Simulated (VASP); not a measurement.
# GaAs (F-43m) in VASP: vibrations by perturbation theory with PBE

Aim: the vibrations by perturbation theory of GaAs with PBE.

Everything below comes from runs of VASP 6.6.1. Logs are shortened: lines on timing, memory, paths and dates and some standing lists are left out, and cuts for length are marked.

### 1 The cell of the first run

The structure is cubic, space group F-43m (No. 216). Conventional cell: a = 5.750 Å, b = 5.750 Å, c = 5.750 Å, α = 90.00°, β = 90.00°, γ = 90.00°. Within 3.3 Å of Ga (site symmetry -43m) lie 4 As at 2.49 Å. As (site symmetry -43m) has 4 Ga at 2.49 Å within 3.3 Å.

### 2 Vibrations by perturbation theory, PBE

INCAR

```
  PREC = Accurate
  ENCUT = 500
  EDIFF = 1E-8
  ISMEAR = 0
  SIGMA = 0.01
  LREAL = False
  LASPH = True
  NELM = 120
  ALGO = Normal
  ISIF = 2
  LWAVE = False
  LCHARG = False
  GGA = PE
  NBANDS = 16
  IBRION = 8
  NSW = 1
  GGA_COMPAT = False
```

KPOINTS

```
regular mesh
0
Gamma
  8 8 8
```

POSCAR

```
GaAs
1.0
    0.0000000000      2.8750000000      2.8750000000
    2.8750000000      0.0000000000      2.8750000000
    2.8750000000      2.8750000000      0.0000000000
Ga As
1 1
Direct
    0.0000000000      0.0000000000      0.0000000000
    0.2500000000      0.2500000000      0.2500000000
```

Potentials or basis: VASP PAW PBE potentials, release 64 (Ga_d, As).

Started as:

```
cat potpaw_PBE.64/Ga_d/POTCAR potpaw_PBE.64/As/POTCAR > POTCAR
mpirun -np 1 vasp_std > vasp.out
```

OUTCAR:

```text
PREC = Accurate
   ENCUT = 500
   EDIFF = 1E-8
   ISMEAR = 0
   LREAL = False
   LASPH = True
   NELM = 120
   ISIF = 2
   GGA = PE
   IBRION = 8
   NSW = 1

 ion  position               nearest neighbor table
   1  0.000  0.000  0.000-   2 2.49   2 2.49   2 2.49   2 2.49
   2  0.250  0.250  0.250-   1 2.49   1 2.49   1 2.49   1 2.49

  LATTYP: Found a face centered cubic cell.
 ALAT       =     5.7500000000

  Lattice vectors:

 A1 = (   0.0000000000,   2.8750000000,   2.8750000000)
 A2 = (   2.8750000000,   0.0000000000,   2.8750000000)
 A3 = (   2.8750000000,   2.8750000000,   0.0000000000)

Analysis of symmetry for initial positions (statically):
=====================================================================
 Subroutine PRICEL returns:
 Original cell was already a primitive cell.

 Routine SETGRP: Setting up the symmetry group for a
 face centered cubic supercell.

 Subroutine GETGRP returns: Found 24 space group operations
 (whereof 24 operations were pure point group operations)
 out of a pool of 48 trial point group operations.

The static configuration has the point symmetry T_d .

Analysis of symmetry for dynamics (positions and initial velocities):
=====================================================================
 Subroutine PRICEL returns:
 Original cell was already a primitive cell.

 Routine SETGRP: Setting up the symmetry group for a
 face centered cubic supercell.

 Subroutine GETGRP returns: Found 24 space group operations
 (whereof 24 operations were pure point group operations)
 out of a pool of 48 trial point group operations.

The dynamic configuration has the point symmetry T_d .

 Subroutine INISYM returns: Found 24 space group operations
 (whereof 24 operations are pure point group operations),
 and found     1 'primitive' translations

----------------------------------------------------------------------------------------

                                     Primitive cell

  volume of cell :      47.5273

  direct lattice vectors                    reciprocal lattice vectors
     0.000000000  2.875000000  2.875000000    -0.173913043  0.173913043  0.173913043
     2.875000000  0.000000000  2.875000000     0.173913043 -0.173913043  0.173913043
     2.875000000  2.875000000  0.000000000     0.173913043  0.173913043 -0.173913043

  length of vectors
     4.065863992  4.065863992  4.065863992     0.301226227  0.301226227  0.301226227

  position of ions in fractional coordinates (direct lattice)
     0.000000000  0.000000000  0.000000000
     0.250000000  0.250000000  0.250000000

  ion indices of the primitive-cell ions
   primitive index   ion index
                 1           1
                 2           2

----------------------------------------------------------------------------------------

 KPOINTS: regular mesh

Automatic generation of k-mesh.
 Grid dimensions read from file:
 generate k-points for:    8    8    8

 Generating k-lattice:

  Cartesian coordinates                     Fractional coordinates (reciprocal lattice)
    -0.021739130  0.021739130  0.021739130     0.125000000  0.000000000  0.000000000
     0.021739130 -0.021739130  0.021739130     0.000000000  0.125000000  0.000000000
     0.021739130  0.021739130 -0.021739130     0.000000000  0.000000000  0.125000000

  Length of vectors
     0.037653278  0.037653278  0.037653278

  Shift w.r.t. Gamma in fractional coordinates (k-lattice)
     0.000000000  0.000000000  0.000000000

 Subroutine IBZKPT returns following result:
 ===========================================

 Found     29 irreducible k-points:

 Following reciprocal coordinates:
            Coordinates               Weight
  0.000000  0.000000  0.000000      1.000000
  0.125000  0.000000  0.000000      8.000000
  0.250000  0.000000  0.000000      8.000000
  0.375000  0.000000  0.000000      8.000000
  0.500000  0.000000  0.000000      4.000000
  0.125000  0.125000  0.000000      6.000000
[... 16 lines left out ...]
  0.500000  0.250000  0.125000     48.000000
 -0.375000  0.250000  0.125000     24.000000
 [... further k-points ...]
   k-points           NKPTS =     29   k-points in BZ     NKDIM =     29   number of bands    NBANDS=     16
   number of dos      NEDOS =    301   number of ions     NIONS =      2
   total plane-waves  NPLWV =  27000
   dimension x,y,z NGX =    30 NGY =   30 NGZ =   30
   dimension x,y,z NGXF=    60 NGYF=   60 NGZF=   60
   ions per type =               1   1
   NGX,Y,Z   is equivalent  to a cutoff of  12.27, 12.27, 12.27 a.u.
   NGXF,Y,Z  is equivalent  to a cutoff of  24.53, 24.53, 24.53 a.u.
 SYSTEM =  unknown system
   PREC   = accura    normal or accurate (medium, high low for compatibility)
   ISTART =      0    job   : 0-new  1-cont  2-samecut
   ICHARG =      2    charge: 1-file 2-atom 10-const
   ISPIN  =      1    spin polarized calculation?
   LNONCOLLINEAR =      F non collinear calculations
   LSORBIT =      F    spin-orbit coupling
   LASPH  =      T    aspherical Exc in radial PAW
   ENCUT  =  500.0 eV  36.75 Ry    6.06 a.u.   7.41  7.41  7.41*2*pi/ulx,y,z
   NELM   =    120;   NELMIN=  2; NELMDL= -5     # of ELM steps
   EDIFF  = 0.1E-07   stopping-criterion for ELM
   LREAL  =      F    real-space projection
   EDIFFG = 0.1E-06   stopping-criterion for IOM
   NSW    =      1    number of steps for IOM
   IBRION =      8    ionic relax: 0-MD 1-quasi-New 2-CG
   NFREE  =      0    steps in history (QN), initial steepest desc. (CG)
   ISIF   =      2    stress and relaxation
   ISYM   =      2    0-nonsym 1-usesym 2-fastsym
   POTIM  = 0.5000    time-step for ionic-motion
   TEBEG  =    0.0;   TEEND  =   0.0 temperature during run
   PSTRESS=    0.0 pullay stress
   NELECT =      18.0000    total number of electrons
   NUPDOWN=      -1.0000    fix difference up-down
   EMIN   =  10.00;   EMAX   =-10.00  energy-range for DOS
   EFERMI =   0.00;   METHOD = LEGACY
   ISMEAR =     0;   SIGMA  =   0.01  broadening in eV -4-tet -1-fermi 0-gaus
   EFERMI_NEDOS =   21; number of points for ismear=-14 and -15
   IALGO  =     38    algorithm
   IMIX   =      4    mixing-type and parameters
     AMIX     =   0.40;   BMIX     =  1.00
     AMIX_MAG =   1.60;   BMIX_MAG =  1.00
  volume/ion in A,a.u.               =      23.76       160.37
  Fermi-wavevector in a.u.,A,eV,Ry     =   1.184453  2.238292 19.088005  1.402929
  Thomas-Fermi vector in A             =   2.320667
   LORBIT       =      0    0 simple, 1 ext, 2 COOP (PROOUT), +10 PAW based schemes
   GGA     = PE    functional components
   LHFCALC =     F    Hartree Fock is set to
   AEXX    =    0.0000 exact exchange contribution
   IVDW    =     0    specifies the selected vdW correction
   LEPSILON=     F    determine dielectric tensor
   LRPA    =     F    only Hartree local field effects (RPA)
 non-spin polarized calculation
 Gauss-broadening in eV      SIGMA  =   0.01
  energy-cutoff  :      500.00
  volume of cell :       47.53
 maximum number of plane-waves:      1243
 NGX is ok and might be reduce to    30

--------------------------------------- Ionic step        1  -------------------------------------------

 number of electron      17.9999988 magnetization

 Free energy of the ion-electron system (eV)
  ---------------------------------------------------
  ext. energy  EPLUGINS =         0.00000000
  ---------------------------------------------------
  free energy    TOTEN  =        -8.27117365 eV

  energy without entropy =       -8.27117365  energy(sigma->0) =       -8.27117365

 E-fermi :   3.5127     XC(G=0):  -9.3610

 val. band max:        3.4701871748   @ k =   0.0000   0.0000   0.0000
 cond. band min:       3.6151145844   @ k =   0.0000   0.0000   0.0000
 fundamental gap:      0.1449274097
 Fermi energy:         3.5126573363

 k-point     1 :       0.0000    0.0000    0.0000
  band No.  band energies     occupation
      1     -11.2562      2.00000
      2     -11.2562      2.00000
      3     -11.2562      2.00000
      4     -11.1888      2.00000
      5     -11.1888      2.00000
      6      -8.9033      2.00000
[... 433 lines left out ...]
      3     -11.2290      2.00000
      4     -11.1922      2.00000
      5     -11.1857      2.00000
      6      -6.9770      2.00000
[... 8 lines left out ...]
     15      14.9084      0.00000
     16      15.3125      0.00000

 [... further k-points ...]
[... 5 lines left out ...]
  --------------------------------------------------------------------------------------
  -------------------------------------------------------------------------------------
  Total       -0.0035217     -0.0035217     -0.0035217      0.0000000      0.0000000      0.0000000
  in kB       -0.1187186     -0.1187186     -0.1187186      0.0000000      0.0000000      0.0000000
  external PRESSURE =      -0.1187186 kB  Pullay stress =       0.0000000 kB

 VOLUME and BASIS-vectors are now :
 -----------------------------------------------------------------------------
  energy-cutoff  :      500.00
  volume of cell :       47.53
      direct lattice vectors                 reciprocal lattice vectors
     0.000000000  2.875000000  2.875000000    -0.173913043  0.173913043  0.173913043
     2.875000000  0.000000000  2.875000000     0.173913043 -0.173913043  0.173913043
     2.875000000  2.875000000  0.000000000     0.173913043  0.173913043 -0.173913043

 POSITION                                       TOTAL-FORCE (eV/Angst)
 -----------------------------------------------------------------------------------
      0.00000      0.00000      0.00000        -0.000000      0.000000      0.000000
      1.43750      1.43750      1.43750         0.000000     -0.000000     -0.000000
 -----------------------------------------------------------------------------------
    total drift:                                0.000000      0.000000      0.000000

  FREE ENERGIE OF THE ION-ELECTRON SYSTEM (eV)
  ---------------------------------------------------
  free  energy   TOTEN  =        -8.2711736470 eV

  energy  without entropy=       -8.2711736470  energy(sigma->0) =       -8.27117365

[... ionic steps 2 to 3 ...]

--------------------------------------- Ionic step        4  -------------------------------------------

------------------------ aborting loop because EDIFF is reached ----------------------------------------

[... ionic steps 5 to 6 ...]

--------------------------------------- Ionic step        7  -------------------------------------------

 Free energy of the ion-electron system (eV)
  ---------------------------------------------------
  ---------------------------------------------------
  free energy    TOTEN  =        -0.04379838 eV

  energy without entropy =       -0.04379838

------------------------ aborting loop because EDIFF is reached ----------------------------------------

 INTERNAL STRAIN TENSOR  FOR ION    2  DIRECTION 1   (eV/Angst):
 -----------------------------------------------------------------------------
     0.01319  0.00000  0.00000
     0.00000 -0.00451 -5.84567
     0.00000 -5.84567 -0.00451

 INTERNAL STRAIN TENSOR FOR ION    2 for displacements in x,y,z  (eV/Angst):
          X           Y           Z          XY          YZ          ZX
  --------------------------------------------------------------------------------
  x     0.00000    -0.00000    -0.00000     0.00000    -5.84567     0.00000
  y     0.00000     0.00000     0.00000     0.00000     0.00000    -5.84567
  z    -0.00000    -0.00000     0.00000    -5.84567     0.00000     0.00000

 SECOND DERIVATIVES (NOT SYMMETRIZED)
 ------------------------------------
               1X          1Y          1Z          2X          2Y          2Z
  1X    -8.415593    0.000000    0.000000    8.415593   -0.000000   -0.000000
  1Y     0.000000   -8.415593    0.000000   -0.000000    8.415593   -0.000000
  1Z     0.000000    0.000000   -8.415593   -0.000000   -0.000000    8.415593
  2X     8.459673    0.000000    0.000000   -8.459673    0.000000    0.000000
  2Y     0.000000    8.459673    0.000000    0.000000   -8.459673    0.000000
  2Z     0.000000    0.000000    8.459673    0.000000    0.000000   -8.459673

 Eigenvectors and eigenvalues of the dynamical matrix
 ----------------------------------------------------

   1 f  =    7.556141 THz    47.476631 2PiTHz  252.045717 cm-1    31.249672 meV
             X         Y         Z           dx          dy          dz
      0.000000  0.000000  0.000000    -0.718796   -0.000000   -0.000000
      1.437500  1.437500  1.437500     0.695222    0.000000    0.000000
[... 21 lines left out ...]
   6 f/i=    0.009863 THz     0.061974 2PiTHz    0.329008 cm-1     0.040792 meV
             X         Y         Z           dx          dy          dz
      0.000000  0.000000  0.000000    -0.000000   -0.359947   -0.594786
      1.437500  1.437500  1.437500     0.000000   -0.372153   -0.614955

--------------------------------------------------------------------------------------------------------

 ELASTIC MODULI CONTR FROM IONIC RELAXATION (kBar)
 Direction    XX          YY          ZZ          XY          YZ          ZX
 --------------------------------------------------------------------------------
 XX          -0.0000     -0.0000      0.0000     -0.0000      0.0000      0.0000
 YY          -0.0000     -0.0000     -0.0000     -0.0000     -0.0000      0.0000
 ZZ           0.0000     -0.0000     -0.0000      0.0000     -0.0000      0.0000
 XY          -0.0000     -0.0000      0.0000   -134.6533      0.0000     -0.0000
 YZ           0.0000     -0.0000     -0.0000      0.0000   -134.6533      0.0000
 ZX           0.0000      0.0000      0.0000     -0.0000      0.0000   -134.6533
 --------------------------------------------------------------------------------
```

It took 3.9 min on 1 thread of Intel Xeon (Emerald Rapids), shared host; peak memory 0.31 GiB.

Results:

```yaml
Highest_phonon_frequency_at_Γ_LO-TO_splitting_left_out: 252 cm⁻¹
```

Phonon frequencies in cm⁻¹ (negative: imaginary):
```csv
q point,frequencies
"(0.000, 0.000, 0.000)",0 0 0 252 252 252
```
